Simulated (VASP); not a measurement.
# MnO2 (P4_2/mnm) in VASP: notebook

The runs below take MnO2 through single point, with LDA+U.

Program: VASP 6.6.1. These are calculated values, not measurements. Logs are shortened: lines on timing, memory, paths and dates and some standing lists are left out, and cuts for length are marked.

## 1. The cell of the first run

It takes space group P4_2/mnm (No. 136, tetragonal). The conventional cell has a = 4.396 Å, b = 4.396 Å, c = 2.871 Å, α = 90.00°, β = 90.00°, γ = 90.00°. Within 2.5 Å of Mn (site symmetry mmm) lie 6 O at 1.88 to 1.89 Å. O (site symmetry m2m) has 3 Mn at 1.88 to 1.89 Å and 1 O at 2.46 Å within 2.5 Å.

## 2. Single point, LDA+U, collinear spin, zero start

Contents of INCAR:

```
  ALGO = Normal
  EDIFF = 1E-6
  ENCUT = 600
  GGA_COMPAT = False
  ISIF = 2
  ISMEAR = 0
  ISPIN = 2
  LASPH = True
  LCHARG = False
  LDAU = True
  LDAUJ = 0 0
  LDAUL = 2 -1
  LDAUPRINT = 1
  LDAUTYPE = 2
  LDAUU = 4 0
  LMAXMIX = 4
  LORBIT = 11
  LREAL = False
  LWAVE = False
  MAGMOM = 0 0 0 0 0 0
  NBANDS = 38
  NELM = 200
  NUPDOWN = 0.0
  PREC = Accurate
  SIGMA = 0.05
```

Contents of KPOINTS:

```
k-points
0
Gamma
  5 5 8
```

Contents of POSCAR:

```
MnO2
1.0
    4.3959987700      0.0000000000      0.0000000000
    0.0000000000      4.3959987700      0.0000000000
    0.0000000000      0.0000000000      2.8709991900
Mn O
2 4
Direct
    0.0000000000      0.0000000000      0.0000000000
    0.5000000000      0.5000000000      0.5000000000
    0.3020000000      0.3020000000      0.0000000000
    0.1980000000      0.8020000000      0.5000000000
    0.6980000000      0.6980000000      0.0000000000
    0.8020000000      0.1980000000      0.5000000000
```

Potentials or basis: VASP PAW LDA potentials, release 64 (Mn_pv, O).

Run with:

```console
> cat potpaw_LDA.64/Mn_pv/POTCAR potpaw_LDA.64/O/POTCAR > POTCAR
> mpirun -np 1 vasp_std > vasp.out
```

OUTCAR:

```text
EDIFF = 1E-6
   ENCUT = 600
   ISIF = 2
   ISMEAR = 0
   ISPIN = 2
   LASPH = True
   LORBIT = 11
   LREAL = False
   NELM = 200
   NUPDOWN = 0.0
   PREC = Accurate

 ion  position               nearest neighbor table
   1  0.000  0.000  0.000-   3 1.88   5 1.88   4 1.89   6 1.89   4 1.89   6 1.89
   2  0.500  0.500  0.500-   4 1.88   6 1.88   5 1.89   3 1.89   3 1.89   5 1.89
   3  0.302  0.302  0.000-   1 1.88   2 1.89   2 1.89
   4  0.198  0.802  0.500-   2 1.88   1 1.89   1 1.89
   5  0.698  0.698  0.000-   1 1.88   2 1.89   2 1.89
   6  0.802  0.198  0.500-   2 1.88   1 1.89   1 1.89

  LATTYP: Found a simple tetragonal cell.
 ALAT       =     4.3959987700
 C/A-ratio  =     0.6530937200

  Lattice vectors:

 A1 = (   4.3959987700,   0.0000000000,   0.0000000000)
 A2 = (   0.0000000000,   4.3959987700,   0.0000000000)
 A3 = (   0.0000000000,   0.0000000000,   2.8709991900)

Analysis of symmetry for initial positions (statically):
=====================================================================
 Subroutine PRICEL returns:
 Original cell was already a primitive cell.

 Routine SETGRP: Setting up the symmetry group for a
 simple tetragonal supercell.

 Subroutine GETGRP returns: Found 16 space group operations
 (whereof  8 operations were pure point group operations)
 out of a pool of 16 trial point group operations.

The static configuration has the point symmetry D_2h.
 The point group associated with its full space group is D_4h.

Analysis of symmetry for dynamics (positions and initial velocities):
=====================================================================
 Subroutine PRICEL returns:
 Original cell was already a primitive cell.

 Routine SETGRP: Setting up the symmetry group for a
 simple tetragonal supercell.

 Subroutine GETGRP returns: Found 16 space group operations
 (whereof  8 operations were pure point group operations)
 out of a pool of 16 trial point group operations.

The dynamic configuration has the point symmetry D_2h.
 The point group associated with its full space group is D_4h.

Analysis of structural, dynamic, and magnetic symmetry:
=====================================================================
 Subroutine PRICEL returns:
 Original cell was already a primitive cell.

 Routine SETGRP: Setting up the symmetry group for a
 simple tetragonal supercell.

 Subroutine GETGRP returns: Found 16 space group operations
 (whereof  8 operations were pure point group operations)
 out of a pool of 16 trial point group operations.

The overall configuration has the point symmetry D_2h.
 The point group associated with its full space group is D_4h.

 Subroutine INISYM returns: Found 16 space group operations
 (whereof  8 operations are pure point group operations),
 and found     1 'primitive' translations

----------------------------------------------------------------------------------------

                                     Primitive cell

  volume of cell :      55.4815

  direct lattice vectors                    reciprocal lattice vectors
     4.395998770  0.000000000  0.000000000     0.227479590  0.000000000  0.000000000
[... 162 lines left out ...]
  o =  0.3383  v =  0.0000  0.0000  0.0000  0.0000  0.0000 -0.0000  0.7071  0.0000 -0.7071 -0.0000      0.0000  0.0000  0.0000  0.0000  0.0000  0.0000  0.0000  0.0000  0.0000  0.0000
  o =  0.4057  v =  0.0000  0.0000  0.0000  0.0000  0.0000 -0.0000 -0.0000  0.0000 -0.0000  1.0000      0.0000  0.0000  0.0000  0.0000  0.0000  0.0000  0.0000  0.0000  0.0000  0.0000
  o =  0.4058  v =  0.0000  0.0000  0.0000  0.0000 -1.0000  0.0000  0.0000  0.0000  0.0000  0.0000      0.0000  0.0000  0.0000  0.0000  0.0000  0.0000  0.0000  0.0000  0.0000  0.0000
  o =  0.4150  v = -0.8475  0.0000  0.5309  0.0000  0.0000  0.0000  0.0000  0.0000  0.0000  0.0000      0.0000  0.0000  0.0000  0.0000  0.0000  0.0000  0.0000  0.0000  0.0000  0.0000
  o =  0.4150  v =  0.0000  0.0000  0.0000  0.0000  0.0000 -0.8475  0.0000  0.5308  0.0000 -0.0000      0.0000  0.0000  0.0000  0.0000  0.0000  0.0000  0.0000  0.0000  0.0000  0.0000
  o =  0.4577  v =  0.0000 -0.7071  0.0000 -0.7071 -0.0000  0.0000  0.0000  0.0000  0.0000  0.0000      0.0000  0.0000  0.0000  0.0000  0.0000  0.0000  0.0000  0.0000  0.0000  0.0000
  o =  0.4578  v =  0.0000  0.0000  0.0000  0.0000  0.0000 -0.0000 -0.7071  0.0000 -0.7071 -0.0000      0.0000  0.0000  0.0000  0.0000  0.0000  0.0000  0.0000  0.0000  0.0000  0.0000
  o =  0.9102  v =  0.0000  0.0000  0.0000  0.0000  0.0000 -0.5308  0.0000 -0.8475  0.0000 -0.0000      0.0000  0.0000  0.0000  0.0000  0.0000  0.0000  0.0000  0.0000  0.0000  0.0000
  o =  0.9103  v = -0.5309  0.0000 -0.8475  0.0000 -0.0000  0.0000  0.0000  0.0000  0.0000  0.0000      0.0000  0.0000  0.0000  0.0000  0.0000  0.0000  0.0000  0.0000  0.0000  0.0000

atom =   2  type =  1  l = 2

 onsite density matrix

spin component  1

  0.5546  0.0000 -0.2228  0.0000  0.0000
  0.0000  0.3980  0.0000 -0.0597  0.0000
 -0.2228  0.0000  0.7707  0.0000  0.0000
  0.0000 -0.0597  0.0000  0.3980  0.0000
  0.0000  0.0000  0.0000  0.0000  0.4058

spin component  2

  0.5545  0.0000 -0.2228  0.0000  0.0000
  0.0000  0.3980  0.0000 -0.0597  0.0000
 -0.2228  0.0000  0.7707  0.0000  0.0000
  0.0000 -0.0597  0.0000  0.3980  0.0000
  0.0000  0.0000  0.0000  0.0000  0.4057

 occupancies and eigenvectors

  o =  0.3383  v =  0.0000 -0.7071  0.0000 -0.7071 -0.0000  0.0000  0.0000  0.0000  0.0000  0.0000      0.0000  0.0000  0.0000  0.0000  0.0000  0.0000  0.0000  0.0000  0.0000  0.0000
  o =  0.3383  v =  0.0000  0.0000  0.0000  0.0000  0.0000  0.0000 -0.7071  0.0000 -0.7071 -0.0000      0.0000  0.0000  0.0000  0.0000  0.0000  0.0000  0.0000  0.0000  0.0000  0.0000
  o =  0.4057  v =  0.0000  0.0000  0.0000  0.0000  0.0000  0.0000  0.0000 -0.0000  0.0000 -1.0000      0.0000  0.0000  0.0000  0.0000  0.0000  0.0000  0.0000  0.0000  0.0000  0.0000
  o =  0.4058  v =  0.0000  0.0000 -0.0000  0.0000 -1.0000  0.0000  0.0000  0.0000  0.0000  0.0000      0.0000  0.0000  0.0000  0.0000  0.0000  0.0000  0.0000  0.0000  0.0000  0.0000
  o =  0.4150  v = -0.8475  0.0000 -0.5309  0.0000  0.0000  0.0000  0.0000  0.0000  0.0000  0.0000      0.0000  0.0000  0.0000  0.0000  0.0000  0.0000  0.0000  0.0000  0.0000  0.0000
  o =  0.4150  v =  0.0000  0.0000  0.0000  0.0000  0.0000 -0.8475  0.0000 -0.5308  0.0000  0.0000      0.0000  0.0000  0.0000  0.0000  0.0000  0.0000  0.0000  0.0000  0.0000  0.0000
  o =  0.4577  v =  0.0000 -0.7071  0.0000  0.7071 -0.0000  0.0000  0.0000  0.0000  0.0000  0.0000      0.0000  0.0000  0.0000  0.0000  0.0000  0.0000  0.0000  0.0000  0.0000  0.0000
  o =  0.4578  v =  0.0000  0.0000  0.0000  0.0000  0.0000  0.0000 -0.7071  0.0000  0.7071 -0.0000      0.0000  0.0000  0.0000  0.0000  0.0000  0.0000  0.0000  0.0000  0.0000  0.0000
  o =  0.9102  v =  0.0000  0.0000  0.0000  0.0000  0.0000 -0.5308  0.0000  0.8475  0.0000 -0.0000      0.0000  0.0000  0.0000  0.0000  0.0000  0.0000  0.0000  0.0000  0.0000  0.0000
  o =  0.9103  v = -0.5309  0.0000  0.8475  0.0000 -0.0000  0.0000  0.0000  0.0000  0.0000  0.0000      0.0000  0.0000  0.0000  0.0000  0.0000  0.0000  0.0000  0.0000  0.0000  0.0000

 number of electron      49.9999995 magnetization      -0.0000000

 Free energy of the ion-electron system (eV)
  ---------------------------------------------------
  ext. energy  EPLUGINS =         0.00000000
  ---------------------------------------------------
  free energy    TOTEN  =       -43.10822797 eV

  energy without entropy =      -43.10441911  energy(sigma->0) =      -43.10632354

 E-fermi :   4.8081     XC(G=0): -12.6428

 val. band max:        4.7966524722   @ k =   0.2000   0.0000   0.0000
 cond. band min:       4.8433941283   @ k =   0.2000   0.0000   0.1250
 fundamental gap:      0.0467416561
 Fermi energy:         4.8080856572

 spin component 1

 k-point     1 :       0.0000    0.0000    0.0000
  band No.  band energies     occupation
      1     -44.0865      1.00000
      2     -44.0865      1.00000
      3     -42.9118      1.00000
      4     -42.9097      1.00000
      5     -42.9097      1.00000
      6     -42.9020      1.00000
[... 1913 lines left out ...]
     36      18.7880      0.00000
     37      19.9156      0.00000

 [... further k-points ...]

 [bands above 37 left out]

------------------------ aborting loop because EDIFF is reached ----------------------------------------

  FORCE on cell =-STRESS in cart. coord.  units (eV):
  Direction    XX          YY          ZZ          XY          YZ          ZX
  --------------------------------------------------------------------------------------
  -------------------------------------------------------------------------------------
  Total       -7.2850793     -7.2850793     -4.9780427      0.0000000      0.0000000      0.0000000
  in kB     -210.3762309   -210.3762309   -143.7543527      0.0000000      0.0000000      0.0000000
  external PRESSURE =    -188.1689381 kB  Pullay stress =       0.0000000 kB

 VOLUME and BASIS-vectors are now :
 -----------------------------------------------------------------------------
  energy-cutoff  :      600.00
  volume of cell :       55.48
      direct lattice vectors                 reciprocal lattice vectors
     4.395998770  0.000000000  0.000000000     0.227479590  0.000000000  0.000000000
     0.000000000  4.395998770  0.000000000     0.000000000  0.227479590  0.000000000
     0.000000000  0.000000000  2.870999190     0.000000000  0.000000000  0.348310791

 POSITION                                       TOTAL-FORCE (eV/Angst)
 -----------------------------------------------------------------------------------
      0.00000      0.00000      0.00000        -0.000000     -0.000000      0.000000
      2.19800      2.19800      1.43550        -0.000000     -0.000000      0.000000
      1.32759      1.32759      0.00000        -0.204866     -0.204866     -0.000000
      0.87041      3.52559      1.43550         0.204866     -0.204866     -0.000000
      3.06841      3.06841      0.00000         0.204866      0.204866      0.000000
      3.52559      0.87041      1.43550        -0.204866      0.204866      0.000000
 -----------------------------------------------------------------------------------
    total drift:                                0.000000      0.000000      0.000000

  FREE ENERGIE OF THE ION-ELECTRON SYSTEM (eV)
  ---------------------------------------------------
  free  energy   TOTEN  =       -43.1082279658 eV

  energy  without entropy=      -43.1044191135  energy(sigma->0) =      -43.10632354

 total charge

# of ion       s       p       d       tot
------------------------------------------
    1        0.357   6.463   5.017  11.837
    2        0.357   6.463   5.017  11.837
    3        1.557   3.405   0.000   4.962
    4        1.557   3.405   0.000   4.962
    5        1.557   3.405   0.000   4.962
    6        1.557   3.405   0.000   4.962
--------------------------------------------------
tot          6.942  26.546  10.033  43.522

 magnetization (x)

# of ion       s       p       d       tot
------------------------------------------
    1        0.000   0.000   0.000   0.000
    2        0.000   0.000   0.000   0.000
    3       -0.000  -0.000   0.000  -0.000
    4       -0.000  -0.000   0.000  -0.000
    5       -0.000  -0.000   0.000  -0.000
    6       -0.000  -0.000   0.000  -0.000
--------------------------------------------------
tot         -0.000  -0.000   0.000   0.000
```

Wall time 5.8 min (1 thread of Oxide Virtual Turin-like, shared host); peak memory 0.2 GiB.

Results:

| Quantity | Value |
| --- | --- |
| Free energy | -43.1082 eV |
| Pressure | -18.8 GPa |
| Largest force | 0.290 eV/Å |
| Net moment | 0.00 μB per cell |
| Valence electrons inside the program's atomic spheres | Mn 11.84; O 4.96 |

Forces in eV/Å, atoms in the order of the input:
```
Mn   0.000  0.000  0.000
Mn   0.000  0.000  0.000
O   -0.205 -0.205  0.000
O    0.205 -0.205  0.000
O    0.205  0.205  0.000
O   -0.205  0.205  0.000
```

Eigenvalues of the final occupation matrices:
| site | spin | trace | eigenvalues |
| --- | --- | --- | --- |
| site 1 d | 1 | 2.53 | 0.34 0.41 0.42 0.46 0.91 |
| site 1 d | 2 | 2.53 | 0.34 0.41 0.41 0.46 0.91 |
| site 2 d | 1 | 2.53 | 0.34 0.41 0.42 0.46 0.91 |
| site 2 d | 2 | 2.53 | 0.34 0.41 0.41 0.46 0.91 |

Caveat: the stress differs along the axes, from -21 to -14 GPa; the total moment is fixed, so each spin has its own Fermi level.

## 3. Single point, LDA+U, collinear spin

Contents of INCAR:

```
SYSTEM = MnO2
ALGO = Normal
EDIFF = 1E-6
ENCUT = 600
GGA = CA
GGA_COMPAT = .FALSE.
ISIF = 2
ISMEAR = 0
ISPIN = 2
LASPH = .TRUE.
LCHARG = .FALSE.
LDAU = .TRUE.
LDAUJ = 0 0
LDAUL = 2 -1
LDAUPRINT = 1
LDAUTYPE = 2
LDAUU = 4 0
LMAXMIX = 4
LORBIT = 11
LREAL = .FALSE.
LWAVE = .FALSE.
MAGMOM = 2.68 2.68 -0.08 -0.08 -0.08 -0.08
NBANDS = 38
NELM = 200
NUPDOWN = 5.4
PREC = Accurate
SIGMA = 0.05
```

Contents of KPOINTS:

```
k-points
0
G
  5 5 8
  0 0 0
```

POSCAR is that of step 2.

Potentials or basis: VASP PAW LDA potentials, release 64 (Mn_pv, O).

Run with:

```console
> cat potpaw_LDA.64/Mn_pv/POTCAR potpaw_LDA.64/O/POTCAR > POTCAR
> mpirun -np 1 vasp_std > vasp.out
```

It took 3.6 min on 1 thread of Oxide Virtual Turin-like, shared host; peak memory 0.19 GiB.

Results (log left out):

* Free energy: -46.5064 eV
* Pressure: -7.0 GPa
* Largest force: 0.390 eV/Å
* Net moment: 5.40 μB per cell
* Site moments: Mn +2.76; O -0.06 μB
* Valence electrons inside the program's atomic spheres: Mn 11.73; O 5.00

Forces in eV/Å, atoms in the order of the input:
```
Mn   0.000  0.000  0.000
Mn   0.000  0.000  0.000
O    0.276  0.276  0.000
O   -0.276  0.276  0.000
O   -0.276 -0.276  0.000
O    0.276 -0.276  0.000
```

Stress tensor (GPa, compression positive):
```
-5.66  0.00  0.00
 0.00 -5.66  0.00
 0.00  0.00 -9.77
```

Eigenvalues of the final occupation matrices:
```csv
site,spin,trace,eigenvalues
site 1 d,1,3.82,0.48 0.50 0.95 0.95 0.95
site 1 d,2,1.10,0.12 0.12 0.17 0.33 0.36
site 2 d,1,3.82,0.48 0.50 0.95 0.95 0.95
site 2 d,2,1.10,0.12 0.12 0.17 0.33 0.36
```

Caveat: the cell stands under tension; the total moment is fixed, so each spin has its own Fermi level and the state may be an excited one.
